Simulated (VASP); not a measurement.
# NiO (Fm-3m) in VASP: single point with r2SCAN

Aim: the single point of NiO with r2SCAN.

Program: VASP 6.6.1. These are calculated values, not measurements. Logs are shortened: lines on timing, memory, paths and dates and some standing lists are left out, and cuts for length are marked.

## 1. The cell of the first run

Symmetry: Fm-3m, No. 225, cubic system. Conventional cell: a = 4.170 Å, b = 4.170 Å, c = 4.170 Å, α = 90.00°, β = 90.00°, γ = 90.00°. Ni (site symmetry m-3m) has 6 O at 2.08 Å within 2.8 Å. O (site symmetry m-3m) has 6 Ni at 2.08 Å within 2.8 Å.

## 2. Single point, r2SCAN

File POSCAR:

```
NiO
1.0
    0.0000000000      2.0850000000      2.0850000000
    2.0850000000      0.0000000000      2.0850000000
    2.0850000000      2.0850000000      0.0000000000
Ni O
1 1
Direct
    0.0370000000      0.0185000000      0.0123333333
    0.5370000000      0.5185000000      0.5123333333
```

File INCAR.step1:

```
SYSTEM = NiO
  PREC = Accurate
  ENCUT = 660
  ISMEAR = -1
  SIGMA = 0.1
  LREAL = .FALSE.
  LASPH = .TRUE.
  NELM = 120
  NBANDS = 15
  GGA = PE
  ALGO = Normal
  EDIFF = 1E-5
  LWAVE = .TRUE.
  LCHARG = .FALSE.
  GGA_COMPAT = .FALSE.
```

File INCAR.step2:

```
SYSTEM = NiO
  PREC = Accurate
  ENCUT = 660
  EDIFF = 1E-6
  ISMEAR = -1
  SIGMA = 0.1
  LREAL = .FALSE.
  LASPH = .TRUE.
  NELM = 120
  ALGO = Normal
  ISIF = 2
  LWAVE = .FALSE.
  LCHARG = .FALSE.
  METAGGA = R2SCAN
  LMIXTAU = .TRUE.
  NBANDS = 15
  ISTART = 1
  GGA_COMPAT = .FALSE.
```

File KPOINTS:

```
Automatic mesh
0
G
  2 2 2
  0 0 0
```

Potentials or basis: VASP PAW PBE potentials, release 64 (Ni, O).

The run is started by

```bash
cat potpaw_PBE.64/Ni/POTCAR potpaw_PBE.64/O/POTCAR > POTCAR
cp INCAR.step1 INCAR
mpirun -np 1 vasp_std > vasp.out
cp INCAR.step2 INCAR
mpirun -np 1 vasp_std > vasp.out
```

OUTCAR:

```text
SYSTEM = NiO
   PREC = Accurate
   ENCUT = 660
   EDIFF = 1E-6
   ISMEAR = -1
   LREAL = .FALSE.
   LASPH = .TRUE.
   NELM = 120
   ISIF = 2
   METAGGA = R2SCAN
   ISTART = 1

 ion  position               nearest neighbor table
   1  0.037  0.019  0.012-   2 2.08   2 2.08   2 2.08   2 2.08   2 2.08   2 2.08
   2  0.537  0.519  0.512-   1 2.08   1 2.08   1 2.08   1 2.08   1 2.08   1 2.08

  LATTYP: Found a face centered cubic cell.
 ALAT       =     4.1700000000

  Lattice vectors:

 A1 = (   0.0000000000,   2.0850000000,   2.0850000000)
 A2 = (   2.0850000000,   0.0000000000,   2.0850000000)
 A3 = (   2.0850000000,   2.0850000000,   0.0000000000)

Analysis of symmetry for initial positions (statically):
=====================================================================
 Subroutine PRICEL returns:
 Original cell was already a primitive cell.

 Routine SETGRP: Setting up the symmetry group for a
 face centered cubic supercell.

 Subroutine GETGRP returns: Found 48 space group operations
 (whereof  1 operations were pure point group operations)
 out of a pool of 48 trial point group operations.

The static configuration has the point symmetry C_1 .
 The point group associated with its full space group is O_h .

Analysis of symmetry for dynamics (positions and initial velocities):
=====================================================================
 Subroutine PRICEL returns:
 Original cell was already a primitive cell.

 Routine SETGRP: Setting up the symmetry group for a
 face centered cubic supercell.

 Subroutine GETGRP returns: Found 48 space group operations
 (whereof  1 operations were pure point group operations)
 out of a pool of 48 trial point group operations.

The dynamic configuration has the point symmetry C_1 .
 The point group associated with its full space group is O_h .

 Subroutine INISYM returns: Found 48 space group operations
 (whereof  1 operations are pure point group operations),
 and found     1 'primitive' translations

----------------------------------------------------------------------------------------

                                     Primitive cell

  volume of cell :      18.1279

  direct lattice vectors                    reciprocal lattice vectors
     0.000000000  2.085000000  2.085000000    -0.239808153  0.239808153  0.239808153
     2.085000000  0.000000000  2.085000000     0.239808153 -0.239808153  0.239808153
     2.085000000  2.085000000  0.000000000     0.239808153  0.239808153 -0.239808153

  length of vectors
     2.948635278  2.948635278  2.948635278     0.415359906  0.415359906  0.415359906

  position of ions in fractional coordinates (direct lattice)
     0.037000000  0.018500000  0.012333333
     0.537000000  0.518500000  0.512333333

  ion indices of the primitive-cell ions
   primitive index   ion index
                 1           1
                 2           2

----------------------------------------------------------------------------------------

 KPOINTS: Automatic mesh

Automatic generation of k-mesh.
 Grid dimensions read from file:
 generate k-points for:    2    2    2

 Generating k-lattice:

  Cartesian coordinates                     Fractional coordinates (reciprocal lattice)
    -0.119904077  0.119904077  0.119904077     0.500000000  0.000000000  0.000000000
     0.119904077 -0.119904077  0.119904077     0.000000000  0.500000000  0.000000000
     0.119904077  0.119904077 -0.119904077     0.000000000  0.000000000  0.500000000

  Length of vectors
     0.207679953  0.207679953  0.207679953

  Shift w.r.t. Gamma in fractional coordinates (k-lattice)
     0.000000000  0.000000000  0.000000000

 Subroutine IBZKPT returns following result:
 ===========================================

 Found      3 irreducible k-points:

 Following reciprocal coordinates:
            Coordinates               Weight
  0.000000  0.000000  0.000000      1.000000
  0.500000  0.000000  0.000000      4.000000
  0.500000  0.500000  0.000000      3.000000
   k-points           NKPTS =      3   k-points in BZ     NKDIM =      3   number of bands    NBANDS=     15
   number of dos      NEDOS =    301   number of ions     NIONS =      2
   total plane-waves  NPLWV =  21952
   dimension x,y,z NGX =    28 NGY =   28 NGZ =   28
   dimension x,y,z NGXF=    56 NGYF=   56 NGZF=   56
   ions per type =               1   1
   NGX,Y,Z   is equivalent  to a cutoff of  15.79, 15.79, 15.79 a.u.
   NGXF,Y,Z  is equivalent  to a cutoff of  31.57, 31.57, 31.57 a.u.
 SYSTEM =  NiO
   PREC   = accura    normal or accurate (medium, high low for compatibility)
   ISTART =      1    job   : 0-new  1-cont  2-samecut
   ICHARG =      0    charge: 1-file 2-atom 10-const
   ISPIN  =      1    spin polarized calculation?
   LNONCOLLINEAR =      F non collinear calculations
   LSORBIT =      F    spin-orbit coupling
   LASPH  =      T    aspherical Exc in radial PAW
   ENCUT  =  660.0 eV  48.51 Ry    6.96 a.u.   6.18  6.18  6.18*2*pi/ulx,y,z
   NELM   =    120;   NELMIN=  2; NELMDL=  0     # of ELM steps
   EDIFF  = 0.1E-05   stopping-criterion for ELM
   LREAL  =      F    real-space projection
[... 7 lines left out ...]
   TEBEG  =    0.0;   TEEND  =   0.0 temperature during run
   PSTRESS=    0.0 pullay stress
   NELECT =      16.0000    total number of electrons
   NUPDOWN=      -1.0000    fix difference up-down
   EMIN   =  10.00;   EMAX   =-10.00  energy-range for DOS
   EFERMI =   0.00;   METHOD = LEGACY
   ISMEAR =    -1;   SIGMA  =   0.10  broadening in eV -4-tet -1-fermi 0-gaus
   EFERMI_NEDOS =   21; number of points for ismear=-14 and -15
   IALGO  =     38    algorithm
   IMIX   =      4    mixing-type and parameters
     AMIX     =   0.40;   BMIX     =  1.00
     AMIX_MAG =   1.60;   BMIX_MAG =  1.00
  volume/ion in A,a.u.               =       9.06        61.17
  Fermi-wavevector in a.u.,A,eV,Ry     =   1.570358  2.967547 33.552312  2.466025
  Thomas-Fermi vector in A             =   2.672104
   LORBIT       =      0    0 simple, 1 ext, 2 COOP (PROOUT), +10 PAW based schemes
   METAGGA = R2SCAN    functional components
   LHFCALC =     F    Hartree Fock is set to
   AEXX    =    0.0000 exact exchange contribution
   IVDW    =     0    specifies the selected vdW correction
   LEPSILON=     F    determine dielectric tensor
   LRPA    =     F    only Hartree local field effects (RPA)
 non-spin polarized calculation
  energy-cutoff  :      660.00
  volume of cell :       18.13
 maximum number of plane-waves:       725
 NGX is ok and might be reduce to    28
   NGX = 13   NGY = 13   NGZ = 13

 number of electron      15.9999998 magnetization

 Free energy of the ion-electron system (eV)
  ---------------------------------------------------
  ext. energy  EPLUGINS =         0.00000000
  ---------------------------------------------------
  free energy    TOTEN  =       -19.64538301 eV

  energy without entropy =      -19.64510905  energy(sigma->0) =      -19.64524603

 E-fermi :   8.4997     XC(G=0): -13.3896

 val. band max:        7.6341809178   @ k =   0.5000   0.5000   0.0000
 cond. band min:       9.4606408533   @ k =   0.5000   0.0000   0.0000
 fundamental gap:      1.8264599356
 Fermi energy:         8.4996802287

 k-point     1 :       0.0000    0.0000    0.0000
  band No.  band energies     occupation
      1     -13.8717      2.00000
      2       4.4116      2.00000
      3       4.4116      2.00000
      4       4.4116      2.00000
      5       5.9862      2.00000
      6       5.9863      2.00000
      7       5.9863      2.00000
      8       6.6958      2.00000
      9       6.6958      2.00000
     10       9.9646      0.00000
     11      26.4100      0.00000
     12      27.6468      0.00000
     13      27.6469      0.00000
     14      27.6469      0.00000
     15      31.6156      0.00000

 k-point     2 :       0.5000    0.0000    0.0000
  band No.  band energies     occupation
      1     -12.5673      2.00000
      2      -0.6330      2.00000
      3       2.1887      2.00000
      4       2.1887      2.00000
      5       6.8358      2.00000
      6       6.8359      2.00000
      7       7.1799      2.00000
      8       9.4606      0.00013
      9       9.4606      0.00013
     10      14.0640      0.00000
     11      18.7139      0.00000
     12      22.8149      0.00000
     13      22.8149      0.00000
     14      30.2852      0.00000
     15      34.9399      0.00000

 k-point     3 :       0.5000    0.5000    0.0000
  band No.  band energies     occupation
      1     -12.5038      2.00000
      2       0.5594      2.00000
      3       3.1212      2.00000
      4       3.1212      2.00000
      5       5.0262      2.00000
      6       7.0745      2.00000
      7       7.0746      2.00000
      8       7.1022      2.00000
      9       7.6342      1.99965
     10      14.8980      0.00000
     11      19.2117      0.00000
     12      20.8463      0.00000
     13      25.6348      0.00000
     14      25.6348      0.00000
     15      37.7943      0.00000

------------------------ aborting loop because EDIFF is reached ----------------------------------------

  FORCE on cell =-STRESS in cart. coord.  units (eV):
  Direction    XX          YY          ZZ          XY          YZ          ZX
  --------------------------------------------------------------------------------------
  -------------------------------------------------------------------------------------
  Total       -1.8363279     -1.8363279     -1.8363279      0.0000000     -0.0000000      0.0000000
  in kB     -162.2978054   -162.2978054   -162.2978054      0.0000000     -0.0000000      0.0000000
  external PRESSURE =    -162.2978054 kB  Pullay stress =       0.0000000 kB

 VOLUME and BASIS-vectors are now :
 -----------------------------------------------------------------------------
  energy-cutoff  :      660.00
  volume of cell :       18.13
      direct lattice vectors                 reciprocal lattice vectors
     0.000000000  2.085000000  2.085000000    -0.239808153  0.239808153  0.239808153
     2.085000000  0.000000000  2.085000000     0.239808153 -0.239808153  0.239808153
     2.085000000  2.085000000  0.000000000     0.239808153  0.239808153 -0.239808153

 POSITION                                       TOTAL-FORCE (eV/Angst)
 -----------------------------------------------------------------------------------
      0.06429      0.10286      0.11572         0.000000     -0.000000      0.000000
      2.14929      2.18786      2.20072        -0.000000      0.000000     -0.000000
 -----------------------------------------------------------------------------------
    total drift:                               -0.000793     -0.000716      0.000364

  FREE ENERGIE OF THE ION-ELECTRON SYSTEM (eV)
  ---------------------------------------------------
  free  energy   TOTEN  =       -19.6453830082 eV

  energy  without entropy=      -19.6451090549  energy(sigma->0) =      -19.64524603
```

Wall time 25 s (1 thread of Intel Xeon 8259CL, shared host); peak memory 0.16 GiB.

What came out:

```
Free energy            : -19.6454 eV
Pressure               : -16.2 GPa
Band gap on the k mesh : zero (band 8 reaches 9.46 eV, above the bottom of band 9 at 6.70 eV)
```

Caveat: the k points lie up to 1.30 Å⁻¹ apart; the PAW data sets were made with another functional, which shifts forces and pressure a little; the run has no spin polarisation; semilocal functionals often make such compounds metallic where correlation or magnetic order opens a gap, which also shifts bond lengths. With open d or f shells a metallic result of r2SCAN can be an artefact of self-interaction; +U or a hybrid may open a gap.
